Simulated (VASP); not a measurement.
Input of a VASP 6.6.1 run:

The input INCAR:

```
SYSTEM = Au
PREC = Accurate
ENCUT = 500
EDIFF = 1E-6
ISMEAR = 0
SIGMA = 0.15
LREAL = .False.
LASPH = .True.
NELM = 120
ALGO = Normal
ISIF = 2
LWAVE = .False.
LCHARG = .False.
GGA = PE
NBANDS = 18
GGA_COMPAT = .False.
```

KPOINTS

```
regular mesh
0
Gamma
  20 20 10
  0 0 0
```

Contents of POSCAR:

```
Au
1.0
    1.4113099650     -2.5559330250      0.0000000000
    1.4113099650      2.5559330250      0.0000000000
    0.0000000000      0.0000000000      4.8931696100
Au
2
Direct
    0.6653279700      0.3346720300      0.2500000000
    0.3346720300      0.6653279700      0.7500000000
```

Potentials or basis: VASP PAW PBE potentials, release 64 (Au).

The run is started by

```console
$ cat potpaw_PBE.64/Au/POTCAR > POTCAR
$ mpirun -np 1 vasp_std > vasp.out
```

Problem. Estimate the band gap on the k mesh.

Solution. Zero (bands 11 and 12 overlap by 6.47 eV).

Problem. Predict the pressure.

Solution. 2.9 GPa.

Problem. What does it give for the largest force?

Solution. 0.018 eV/Å.

Forces in eV/Å, atoms in the order of the input:
```
Au   0.000  0.018  0.000
Au   0.000 -0.018  0.000
```

Caveat: spin-orbit coupling is left out, which moves the levels of the heavy elements.

Timing: the PBE single point behind this (2 atoms in its input) took 6.9 min (wall time) on one MPI rank of virtual AMD Turin. The host was shared with other jobs, which can slow a run.
